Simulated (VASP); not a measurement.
Wanted: the native input for a VASP 6.6.1 run.

```
Task                   : single point
Functional             : PBE
Potentials or basis    : VASP PAW PBE potentials, release 64 (Mo_sv, P)
Cutoff                 : 520 eV
k mesh                 : 3 × 3 × 1
Occupations            : gaussian, width 0.15 eV
Spin                   : no spin polarisation
Dipole correction      : no
Further INCAR settings : LREAL = Auto; ALGO = Normal; EDIFF = 1e-07; NBANDS = 128
```

The structure of Mo16P lies in POSCAR:

```
Mo16P
1.0
    6.3000000000      0.0000000000      0.0000000000
    0.0000000000      6.3000000000      0.0000000000
    0.0000000000      0.0000000000     15.7250000000
Mo P
16 1
Direct
    0.2500000000      0.2500000000      0.0635930048
    0.7500000000      0.2500000000      0.0635930048
    0.2500000000      0.7500000000      0.0635930048
    0.7500000000      0.7500000000      0.0635930048
    0.0012738095     -0.0011819048      0.1501488712
    0.4986712698     -0.0011617460      0.1501388871
    0.0012017460      0.5013668254      0.1501163116
    0.4987492063      0.5013411111      0.1501072178
    0.2499500000      0.2501984127      0.2589653418
    0.7499625397      0.2501293651      0.2548275994
    0.2499422222      0.7501990476      0.2586597138
    0.7499425397      0.7501682540      0.2589647695
   -0.0011579365      0.0013874603      0.3474171065
    0.5009911111      0.0014087302      0.3474066773
   -0.0012209524      0.4991993651      0.3473834022
    0.5010447619      0.4991871429      0.3473739269
    0.7499030159      1.2503339683      0.4181013672
```

These files were run (other wordings do the same):

INCAR

```
SYSTEM = Mo16P
  ALGO = Normal
  EDIFF = 1E-7
  ENCUT = 520
  GGA = PE
  ISIF = 2
  ISMEAR = 0
  LASPH = .True.
  LCHARG = .False.
  LREAL = Auto
  LWAVE = .False.
  NBANDS = 128
  NELM = 80
  PREC = Accurate
  SIGMA = 0.15
```

KPOINTS

```
k-points
0
Gamma
  3 3 1
  0 0 0
```

Potentials or basis: VASP PAW PBE potentials, release 64 (Mo_sv, P).

Run with:

```console
$ cat potpaw_PBE.64/Mo_sv/POTCAR potpaw_PBE.64/P/POTCAR > POTCAR
$ mpirun -np 1 vasp_std > vasp.out
```

Results of the run:

```
Largest force          : 0.234 eV/Å
Band gap on the k mesh : zero (an odd number of electrons rules out a gap without spin polarisation)
```

Caveat: there is no dipole correction, which matters where the two faces differ.

It took 13 min on 1 thread of Intel(R) Xeon(R) 6975P-C (Granite Rapids) (shared host), peak memory 0.7 GiB.
